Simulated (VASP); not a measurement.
# ZnB6 (Pm-3m) in VASP: further runs

Runs on ZnB6. Level: PBE. Tasks: relaxation of cell and atoms.

Everything below comes from runs of VASP 6.6.1. Logs are shortened: lines on timing, memory, paths and dates and some standing lists are left out, and cuts for length are marked.

### 1 The cell of the first run

The structure is cubic, space group Pm-3m (No. 221). Conventional cell: a = 4.131 Å, b = 4.131 Å, c = 4.131 Å, α = 90.00°, β = 90.00°, γ = 90.00°. Within 4.2 Å of Zn (site symmetry m-3m) lie 24 B at 3.03 Å and 6 Zn at 4.13 Å. Within 2.2 Å of B (site symmetry 4mm) lie 5 B at 1.64 to 1.76 Å.

The cell was generated, and may not be a known phase.

### 2 Relaxation of cell and atoms, PBE

Contents of INCAR:

```
SYSTEM = ZnB6
PREC     = Accurate       ! precision mode
ENCUT    = 500            ! plane-wave cutoff, eV
EDIFF    = 1E-7           ! SCF threshold, eV
ISMEAR   = 0              ! smearing method
SIGMA    = 0.1            ! smearing width, eV
LREAL    = .False.        ! projectors in reciprocal space
LASPH    = .True.         ! aspherical terms in the spheres
NELM     = 120            ! most SCF steps
ALGO     = Normal         ! electronic algorithm
ISIF     = 3              ! what is computed and relaxed
LWAVE    = .False.        ! write WAVECAR
LCHARG   = .False.        ! write CHGCAR
GGA      = PE             ! functional
IBRION   = 2              ! ionic algorithm
NSW      = 100            ! ionic steps
EDIFFG   = -0.01          ! ionic threshold
GGA_COMPAT= .False.      
NELMIN   = 4
```

Contents of KPOINTS:

```
regular mesh
0
Gamma
  10 10 10
  0 0 0
```

Contents of POSCAR:

```
ZnB6
1.0
    4.1306381788      0.0000000000      0.0000000000
    0.0000000000      4.1306381788      0.0000000000
    0.0000000000      0.0000000000      4.1306381788
Zn B
1 6
Direct
    0.0000000000      0.0000000000      0.0000000000
    0.1988695385      0.5000000000      0.5000000000
    0.5000000000      0.5000000000      0.8011304615
    0.5000000000      0.5000000000      0.1988695385
    0.5000000000      0.1988695385      0.5000000000
    0.5000000000      0.8011304615      0.5000000000
    0.8011304615      0.5000000000      0.5000000000
```

Potentials or basis: VASP PAW PBE potentials, release 64 (Zn, B).

The run is started by

```console
$ cat potpaw_PBE.64/Zn/POTCAR potpaw_PBE.64/B/POTCAR > POTCAR
$ mpirun -np 1 vasp_std > vasp.out
```

OUTCAR:

```text
SYSTEM = ZnB6
   PREC = Accurate
   ENCUT = 500
   EDIFF = 1E-7
   ISMEAR = 0
   LREAL = .False.
   LASPH = .True.
   NELM = 120
   ISIF = 3
   GGA = PE
   IBRION = 2
   NSW = 100
   EDIFFG = -0.01
   NELMIN = 4

 ion  position               nearest neighbor table
   1  0.000  0.000  0.000-
   2  0.199  0.500  0.500-   7 1.64   4 1.76   5 1.76   6 1.76   3 1.76
   3  0.500  0.500  0.801-   4 1.64   2 1.76   5 1.76   6 1.76   7 1.76
   4  0.500  0.500  0.199-   3 1.64   2 1.76   5 1.76   6 1.76   7 1.76
   5  0.500  0.199  0.500-   6 1.64   3 1.76   4 1.76   2 1.76   7 1.76
   6  0.500  0.801  0.500-   5 1.64   3 1.76   4 1.76   2 1.76   7 1.76
   7  0.801  0.500  0.500-   2 1.64   3 1.76   4 1.76   5 1.76   6 1.76

  LATTYP: Found a simple cubic cell.
 ALAT       =     4.1306381788

  Lattice vectors:

 A1 = (   4.1306381788,   0.0000000000,   0.0000000000)
 A2 = (   0.0000000000,   4.1306381788,   0.0000000000)
 A3 = (   0.0000000000,   0.0000000000,   4.1306381788)

Analysis of symmetry for initial positions (statically):
=====================================================================
 Subroutine PRICEL returns:
 Original cell was already a primitive cell.

 Routine SETGRP: Setting up the symmetry group for a
 simple cubic supercell.

 Subroutine GETGRP returns: Found 48 space group operations
 (whereof 48 operations were pure point group operations)
 out of a pool of 48 trial point group operations.

The static configuration has the point symmetry O_h .

Analysis of symmetry for dynamics (positions and initial velocities):
=====================================================================
 Subroutine PRICEL returns:
 Original cell was already a primitive cell.

 Routine SETGRP: Setting up the symmetry group for a
 simple cubic supercell.

 Subroutine GETGRP returns: Found 48 space group operations
 (whereof 48 operations were pure point group operations)
 out of a pool of 48 trial point group operations.

The dynamic configuration has the point symmetry O_h .

 Subroutine INISYM returns: Found 48 space group operations
 (whereof 48 operations are pure point group operations),
 and found     1 'primitive' translations

----------------------------------------------------------------------------------------

                                     Primitive cell

  volume of cell :      70.4777

  direct lattice vectors                    reciprocal lattice vectors
     4.130638179  0.000000000  0.000000000     0.242093342  0.000000000  0.000000000
     0.000000000  4.130638179  0.000000000     0.000000000  0.242093342  0.000000000
     0.000000000  0.000000000  4.130638179     0.000000000  0.000000000  0.242093342

  length of vectors
     4.130638179  4.130638179  4.130638179     0.242093342  0.242093342  0.242093342

  position of ions in fractional coordinates (direct lattice)
     0.000000000  0.000000000  0.000000000
     0.198869538  0.500000000  0.500000000
     0.500000000  0.500000000  0.801130462
     0.500000000  0.500000000  0.198869538
     0.500000000  0.198869538  0.500000000
     0.500000000  0.801130462  0.500000000
     0.801130462  0.500000000  0.500000000

  ion indices of the primitive-cell ions
   primitive index   ion index
                 1           1
                 2           2
                 3           3
                 4           4
                 5           5
                 6           6
                 7           7

----------------------------------------------------------------------------------------

 KPOINTS: regular mesh

Automatic generation of k-mesh.
 Grid dimensions read from file:
 generate k-points for:   10   10   10

 Generating k-lattice:

  Cartesian coordinates                     Fractional coordinates (reciprocal lattice)
     0.024209334  0.000000000  0.000000000     0.100000000  0.000000000  0.000000000
[... 42 lines left out ...]
   number of dos      NEDOS =    301   number of ions     NIONS =      7
   total plane-waves  NPLWV =  27000
   dimension x,y,z NGX =    30 NGY =   30 NGZ =   30
   dimension x,y,z NGXF=    60 NGYF=   60 NGZF=   60
   ions per type =               1   6
   NGX,Y,Z   is equivalent  to a cutoff of  12.07, 12.07, 12.07 a.u.
   NGXF,Y,Z  is equivalent  to a cutoff of  24.15, 24.15, 24.15 a.u.
 SYSTEM =  ZnB6
   PREC   = accura    normal or accurate (medium, high low for compatibility)
   ISTART =      0    job   : 0-new  1-cont  2-samecut
   ICHARG =      2    charge: 1-file 2-atom 10-const
   ISPIN  =      1    spin polarized calculation?
   LNONCOLLINEAR =      F non collinear calculations
   LSORBIT =      F    spin-orbit coupling
   LASPH  =      T    aspherical Exc in radial PAW
   ENCUT  =  500.0 eV  36.75 Ry    6.06 a.u.   7.53  7.53  7.53*2*pi/ulx,y,z
   NELM   =    120;   NELMIN=  4; NELMDL= -5     # of ELM steps
   EDIFF  = 0.1E-06   stopping-criterion for ELM
   LREAL  =      F    real-space projection
   EDIFFG = -.1E-01   stopping-criterion for IOM
   NSW    =    100    number of steps for IOM
   IBRION =      2    ionic relax: 0-MD 1-quasi-New 2-CG
   NFREE  =      1    steps in history (QN), initial steepest desc. (CG)
   ISIF   =      3    stress and relaxation
   ISYM   =      2    0-nonsym 1-usesym 2-fastsym
   POTIM  = 0.5000    time-step for ionic-motion
   TEBEG  =    0.0;   TEEND  =   0.0 temperature during run
   PSTRESS=    0.0 pullay stress
   NELECT =      30.0000    total number of electrons
   NUPDOWN=      -1.0000    fix difference up-down
   EMIN   =  10.00;   EMAX   =-10.00  energy-range for DOS
   EFERMI =   0.00;   METHOD = LEGACY
   ISMEAR =     0;   SIGMA  =   0.10  broadening in eV -4-tet -1-fermi 0-gaus
   EFERMI_NEDOS =   21; number of points for ismear=-14 and -15
   IALGO  =     38    algorithm
   IMIX   =      4    mixing-type and parameters
     AMIX     =   0.40;   BMIX     =  1.00
     AMIX_MAG =   1.60;   BMIX_MAG =  1.00
  volume/ion in A,a.u.               =      10.07        67.94
  Fermi-wavevector in a.u.,A,eV,Ry     =   1.231492  2.327182 20.634206  1.516571
  Thomas-Fermi vector in A             =   2.366299
   LORBIT       =      0    0 simple, 1 ext, 2 COOP (PROOUT), +10 PAW based schemes
   GGA     = PE    functional components
   LHFCALC =     F    Hartree Fock is set to
   AEXX    =    0.0000 exact exchange contribution
   IVDW    =     0    specifies the selected vdW correction
   LEPSILON=     F    determine dielectric tensor
   LRPA    =     F    only Hartree local field effects (RPA)
 conjugate gradient relaxation of ions
 non-spin polarized calculation
 Gauss-broadening in eV      SIGMA  =   0.10
  energy-cutoff  :      500.00
  volume of cell :       70.48
 maximum number of plane-waves:      1808
   NGX = 15   NGY = 15   NGZ = 15

--------------------------------------- Ionic step        1  -------------------------------------------

 number of electron      29.9999955 magnetization

 Free energy of the ion-electron system (eV)
  ---------------------------------------------------
  ext. energy  EPLUGINS =         0.00000000
  ---------------------------------------------------
  free energy    TOTEN  =       -38.85932227 eV

  energy without entropy =      -38.85462635  energy(sigma->0) =      -38.85697431

------------------------ aborting loop because EDIFF is reached ----------------------------------------

  FORCE on cell =-STRESS in cart. coord.  units (eV):
  Direction    XX          YY          ZZ          XY          YZ          ZX
  --------------------------------------------------------------------------------------
  -------------------------------------------------------------------------------------
  Total        0.1101008      0.1101008      0.1101008      0.0000000     -0.0000000     -0.0000000
  in kB        2.5029355      2.5029355      2.5029355      0.0000000     -0.0000000     -0.0000000
  external PRESSURE =       2.5029355 kB  Pullay stress =       0.0000000 kB

 VOLUME and BASIS-vectors are now :
 -----------------------------------------------------------------------------
  energy-cutoff  :      500.00
  volume of cell :       70.48
      direct lattice vectors                 reciprocal lattice vectors
     4.130638179  0.000000000  0.000000000     0.242093342  0.000000000  0.000000000
     0.000000000  4.130638179  0.000000000     0.000000000  0.242093342  0.000000000
     0.000000000  0.000000000  4.130638179     0.000000000  0.000000000  0.242093342

 POSITION                                       TOTAL-FORCE (eV/Angst)
 -----------------------------------------------------------------------------------
      0.00000      0.00000      0.00000        -0.000000     -0.000000      0.000000
      0.82146      2.06532      2.06532         0.006884     -0.000000      0.000000
      2.06532      2.06532      3.30918        -0.000000     -0.000000     -0.006884
      2.06532      2.06532      0.82146        -0.000000     -0.000000      0.006884
      2.06532      0.82146      2.06532        -0.000000      0.006884      0.000000
      2.06532      3.30918      2.06532        -0.000000     -0.006884      0.000000
      3.30918      2.06532      2.06532        -0.006884     -0.000000      0.000000
 -----------------------------------------------------------------------------------
    total drift:                                0.000000      0.000000      0.000000

  FREE ENERGIE OF THE ION-ELECTRON SYSTEM (eV)
  ---------------------------------------------------
  free  energy   TOTEN  =       -38.8593222691 eV

  energy  without entropy=      -38.8546263510  energy(sigma->0) =      -38.85697431

--------------------------------------- Ionic step        2  -------------------------------------------

 number of electron      29.9999954 magnetization

 Free energy of the ion-electron system (eV)
  ---------------------------------------------------
  ext. energy  EPLUGINS =         0.00000000
  ---------------------------------------------------
  free energy    TOTEN  =       -38.85940969 eV

  energy without entropy =      -38.85470412  energy(sigma->0) =      -38.85705691

 E-fermi :   3.2139     XC(G=0): -10.5996

 val. band max:        3.1548198974   @ k =   0.5000   0.1000   0.1000
 cond. band min:       3.2394543431   @ k =   0.3000   0.1000   0.0000
 fundamental gap:      0.0846344457
 Fermi energy:         3.2138513732

 k-point     1 :       0.0000    0.0000    0.0000
  band No.  band energies     occupation
      1     -10.9852      2.00000
      2      -3.9364      2.00000
      3      -3.9364      2.00000
      4      -3.8457      2.00000
      5      -3.8005      2.00000
      6      -3.8005      2.00000
[... 505 lines left out ...]
      6      -3.8215      2.00000
[... 11 lines left out ...]
     18       7.6694      0.00000
     19       7.9436      0.00000

 [... further k-points ...]
[... 5 lines left out ...]
  --------------------------------------------------------------------------------------
  -------------------------------------------------------------------------------------
  Total       -0.0263972     -0.0263972     -0.0263972     -0.0000000     -0.0000000     -0.0000000
  in kB       -0.5987265     -0.5987265     -0.5987265     -0.0000000     -0.0000000     -0.0000000
  external PRESSURE =      -0.5987265 kB  Pullay stress =       0.0000000 kB

 VOLUME and BASIS-vectors are now :
 -----------------------------------------------------------------------------
  energy-cutoff  :      500.00
  volume of cell :       70.64
      direct lattice vectors                 reciprocal lattice vectors
     4.133772481  0.000000000 -0.000000000     0.241909782 -0.000000000  0.000000000
     0.000000000  4.133772481  0.000000000    -0.000000000  0.241909782  0.000000000
    -0.000000000 -0.000000000  4.133772481     0.000000000 -0.000000000  0.241909782

 POSITION                                       TOTAL-FORCE (eV/Angst)
 -----------------------------------------------------------------------------------
      4.13377      4.13377     -0.00000         0.000000      0.000000      0.000000
      0.82241      2.06689      2.06689        -0.009376      0.000000      0.000000
      2.06689      2.06689      3.31136        -0.000000      0.000000      0.009376
      2.06689      2.06689      0.82241         0.000000      0.000000     -0.009376
      2.06689      0.82241      2.06689        -0.000000     -0.009376     -0.000000
      2.06689      3.31136      2.06689         0.000000      0.009376      0.000000
      3.31136      2.06689      2.06689         0.009376      0.000000     -0.000000
 -----------------------------------------------------------------------------------
    total drift:                                0.000000      0.000000     -0.000000

  FREE ENERGIE OF THE ION-ELECTRON SYSTEM (eV)
  ---------------------------------------------------
  free  energy   TOTEN  =       -38.8594096942 eV

  energy  without entropy=      -38.8547041169  energy(sigma->0) =      -38.85705691

 reached required accuracy - stopping structural energy minimisation
```

Run time: 2.1 min. Hardware: 1 thread of Intel Xeon (Emerald Rapids), shared host; peak memory 0.21 GiB.

What came out:

| Item | Value |
| --- | --- |
| Free energy | -38.8594 eV |
| Relaxed volume | 10.09 Å³/atom |
| Relaxed cell | a = 4.134 Å, b = 4.134 Å, c = 4.134 Å, α = 90.00°, β = 90.00°, γ = 90.00° |
| Space group after relaxing (to 0.1 Å) | Pm-3m (No. 221) |
| Energy gained by relaxing | 0.0 meV/atom |
| Ionic steps | 2 |
| Pressure after relaxing | -0.1 GPa |
| Largest force after relaxing | 0.009 eV/Å |
| Band gap on the k mesh | zero (bands 15 and 16 overlap by 1.39 eV) |

Forces on the atoms (eV/Å):
```
Zn   0.000  0.000  0.000
B   -0.009  0.000  0.000
B    0.000  0.000  0.009
B    0.000  0.000 -0.009
B    0.000 -0.009  0.000
B    0.000  0.009  0.000
B    0.009  0.000  0.000
```

Final structure:
```
Zn B
1.0
     4.13377    0.00000    0.00000
     0.00000    4.13377    0.00000
     0.00000    0.00000    4.13377
Zn B
1 6
Direct
  0.00000 0.00000 0.00000
  0.19895 0.50000 0.50000
  0.50000 0.50000 0.80105
  0.50000 0.50000 0.19895
  0.50000 0.19895 0.50000
  0.50000 0.80105 0.50000
  0.80105 0.50000 0.50000
```

Levels at points of the mesh, in eV from the Fermi level:
```csv
k point,band 12,band 13,band 14,band 15,band 16,band 17,band 18,band 19
"(0.00, 0.00, 0.00)",-4.65,0.45,0.46,0.46,0.46,3.31,3.31,3.31
"(0.50, 0.00, 0.00)",-2.26,-2.26,-1.55,-0.50,0.54,1.91,5.11,5.11
"(0.50, 0.50, 0.00)",-1.73,-1.73,-1.22,-1.22,1.45,2.57,2.57,4.79
"(0.50, 0.50, 0.50)",-4.49,-1.76,-0.82,-0.82,-0.82,6.53,7.10,7.10
```

### 3 Relaxation of cell and atoms, PBE

This run uses another cell than the first one, of 8.20 Å³/atom.

Contents of INCAR:

```
SYSTEM = ZnB6
PREC = Accurate ; ENCUT = 500
EDIFF = 1E-7 ; ISMEAR = 0
SIGMA = 0.1 ; LREAL = .FALSE.
LASPH = .TRUE. ; NELM = 120
ALGO = Normal ; ISIF = 3
LWAVE = .FALSE. ; LCHARG = .FALSE.
GGA = PE ; IBRION = 2
NSW = 90 ; EDIFFG = -0.04
GGA_COMPAT = .FALSE. ; NELMIN = 4
```

Contents of KPOINTS:

```
regular mesh
0
G
  4 4 4
  0 0 0
```

Contents of POSCAR:

```
ZnB6
1.0
    3.8568720400      0.0000000000      0.0000000000
    0.0000000000      3.8568720400      0.0000000000
    0.0000000000      0.0000000000      3.8568720400
Zn B
1 6
Direct
    0.0000000000      0.0000000000      0.0000000000
    0.1994443700      0.5000000000      0.5000000000
    0.5000000000      0.5000000000      0.8005556300
    0.5000000000      0.5000000000      0.1994443700
    0.5000000000      0.1994443700      0.5000000000
    0.5000000000      0.8005556300      0.5000000000
    0.8005556300      0.5000000000      0.5000000000
```

Potentials or basis: VASP PAW PBE potentials, release 64 (Zn, B).

The run is started by

```console
$ cat potpaw_PBE.64/Zn/POTCAR potpaw_PBE.64/B/POTCAR > POTCAR
$ mpirun -np 1 vasp_std > vasp.out
```

Run time: 59 s. Hardware: 1 thread of Intel Xeon 8481C, shared host; peak memory 0.16 GiB.

It converged, with:

| Property | Result |
| --- | --- |
| Free energy | -38.8619 eV |
| Relaxed volume | 10.11 Å³/atom |
| Relaxed cell | a = 4.137 Å, b = 4.137 Å, c = 4.137 Å, α = 90.00°, β = 90.00°, γ = 90.00° |
| Space group after relaxing (to 0.1 Å) | Pm-3m (No. 221) |
| Energy gained by relaxing | 218.3 meV/atom |
| Ionic steps | 6 |
| Pressure after relaxing | -0.5 GPa |
| Largest force after relaxing | 0.029 eV/Å |
| Band gap on the k mesh | zero (bands 15 and 16 overlap by 1.30 eV) |

Forces on the atoms (eV/Å):
```
Zn   0.000  0.000  0.000
B    0.029  0.000  0.000
B    0.000  0.000 -0.029
B    0.000  0.000  0.029
B    0.000  0.029  0.000
B    0.000 -0.029  0.000
B   -0.029  0.000  0.000
```

Step by step:
```tsv
step	energy change (eV)	largest force (eV/Å)	pressure (GPa)	volume (Å³)
1	0.0000	1.1431	42.92	57.37
2	-0.5596	3.7222	-10.93	77.60
3	-1.2686	2.3729	5.86	67.61
4	-0.8106	2.7582	-7.11	77.71
5	-1.5275	0.0692	-0.81	70.96
6	-1.5284	0.0295	-0.54	70.78
```

Final structure:
```xyz
7
Lattice="4.1365 0.0000 0.0000 0.0000 4.1365 0.0000 0.0000 0.0000 4.1365" Properties=species:S:1:pos:R:3 pbc="T T T"
Zn    0.0000    0.0000    0.0000
B     0.8222    2.0683    2.0683
B     2.0683    2.0683    3.3143
B     2.0683    2.0683    0.8222
B     2.0683    0.8222    2.0683
B     2.0683    3.3143    2.0683
B     3.3143    2.0683    2.0683
```

Levels at points of the mesh, in eV from the Fermi level:
```
           k point  band 12  band 13  band 14  band 15  band 16  band 17  band 18  band 19
(0.00, 0.00, 0.00)    -4.49     0.61     0.64     0.64     0.64     3.46     3.46     3.46
(0.50, 0.00, 0.00)    -2.09    -2.09    -1.39    -0.33     0.72     2.07     5.26     5.26
(0.50, 0.50, 0.00)    -1.56    -1.56    -1.06    -1.06     1.61     2.73     2.73     4.95
(0.50, 0.50, 0.50)    -4.31    -1.59    -0.66    -0.66    -0.66     6.71     7.27     7.27
```

Caveat: the k points lie up to 0.38 Å⁻¹ apart in the final cell, too coarse for converged energies and pressures of a metal; the volume moved by over 15 % at a fixed basis, so the end points are rough.

The gap in the log of VASP goes by the Fermi energy; the results here count the filled bands.